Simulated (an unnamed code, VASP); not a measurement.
**Two plane-wave programs on MoSe2**

Contents of POSCAR:

```
MoSe2
1.0
    3.3072191148      0.0000000000      0.0000000000
   -1.6536095574      2.8641357693      0.0000000000
    0.0000000000      0.0000000000     30.4799128456
Mo Se
1 2
Direct
    0.0000000000      0.0000000000      0.2952764349
    0.3333333333      0.6666666667      0.3506143053
    0.6666666667      0.3333333333      0.2399385645
```

File INCAR.step1:

```
ALGO     = Normal         # electronic algorithm
DIPOL    = 0.5 0.5 0.295
EDIFF    = 1E-5           # SCF threshold, eV
ENCUT    = 400            # plane-wave cutoff, eV
GGA      = PE             # functional
GGA_COMPAT= False        
IDIPOL   = 3            
ISIF     = 2              # what is computed and relaxed
ISMEAR   = -1             # smearing method
LASPH    = True           # aspherical terms in the spheres
LDIPOL   = True         
LREAL    = False          # projectors in reciprocal space
LWAVE    = True           # write WAVECAR
NBANDS   = 20             # bands
NELM     = 120            # most SCF steps
NELMDL   = -8           
PREC     = Accurate       # precision mode
SIGMA    = 0.02           # smearing width, eV
```

File INCAR.step2:

```
ALGO     = Normal         # electronic algorithm
DIPOL    = 0.5 0.5 0.295
EDIFF    = 1E-6           # SCF threshold, eV
ENCUT    = 400            # plane-wave cutoff, eV
GGA      = PE             # functional
GGA_COMPAT= False        
HFSCREEN = 0.2079         # screening, 1/A
IDIPOL   = 3            
ISIF     = 2              # what is computed and relaxed
ISMEAR   = -1             # smearing method
ISTART   = 1            
LASPH    = True           # aspherical terms in the spheres
LCHARG   = True           # write CHGCAR
LDIPOL   = True         
LELF     = True           # ELF
LHFCALC  = True           # exact exchange
LREAL    = False          # projectors in reciprocal space
LVACPOTAV= True         
LVHAR    = True         
LWAVE    = False          # write WAVECAR
NBANDS   = 20             # bands
NELM     = 120            # most SCF steps
PREC     = Accurate       # precision mode
PRECFOCK = Normal       
SIGMA    = 0.02           # smearing width, eV
```

KPOINTS

```
k-points
0
Gamma
  6 6 1
```

Input for the unnamed code:

```yaml
crystal:
  lattice:
    - [3.3072191148, 0.0, 0.0]
    - [-1.6536095574, 2.8641357693, 0.0]
    - [0.0, 0.0, 30.4799128456]
  atoms:
    - { symbol: Mo, position: [0.0, 0.0, 0.2952764349] }
    - { symbol: Se, position: [0.3333333333, 0.6666666667, 0.3506143053] }
    - { symbol: Se, position: [0.6666666667, 0.3333333333, 0.2399385645] }
  periodic: [true, true, false]
kpoints:
  mp_grid: { grid: [6, 6, 1] }
  band_path:
    path:
      - [0.0, 0.0, 0.0]
      - [0.5, 0.0, 0.0]
      - [0.3333333333, 0.3333333333, 0.0]
      - [0.2333333333, 0.2333333333, 0.0]
    npoints: 1
hamiltonian:
  xc: hse06
scf:
  occupations: { method: fermi_dirac, width: 0.02 }
  n_extra_bands: 4
output:
  forces: true
  stress: true
  eigenvalues: true
```

Alike in both runs: task single point; functional HSE06; k mesh 6 × 6 × 1; occupations fermi-dirac, width 0.02 eV; no spin polarisation.

```csv
,VASP,unnamed code
version,VASP 6.6.1,unnamed code
potentials or method,"VASP PAW PBE potentials, release 64 (Mo_sv, Se)","plane waves, PAW"
plane-wave cutoff (eV),400,420
valence electrons in the cell,26,46
```

VASP gave:

* rms of the force components (eV/Å): 0.089

Task: What did the unnamed code give for the same quantities?

Result: rms of the force components (eV/Å): 0.088.

Atom by atom the forces differ by 0.001 eV/Å (rms over components). VASP's potentials hold 26 valence electrons a cell and the unnamed code's 46, so a difference there can come from the potentials and not from the codes. The unnamed code's warnings: filled band counts differ across k points, stress exchange threshold loose, stress scf threshold loose.

The k mesh is coarse, so the values compare programs but aren't converged.

How long it took:

|  | unnamed code | VASP |
| --- | --- | --- |
| wall time | 32 s | not given |
| run on | 2 threads | 1 core |
| processor | AMD EPYC 7R13 (Zen 3) | Intel Xeon Platinum 8488C (Sapphire Rapids) |
| GPUs | 1 NVIDIA H100 GPU | none |
| launch command | not recorded | `mpirun -np 1 vasp_std > vasp.out` |

Each time is that of a single run on a host shared with other jobs, which can slow it. A run may also have computed things that aren't shown. The unnamed code was a development build.
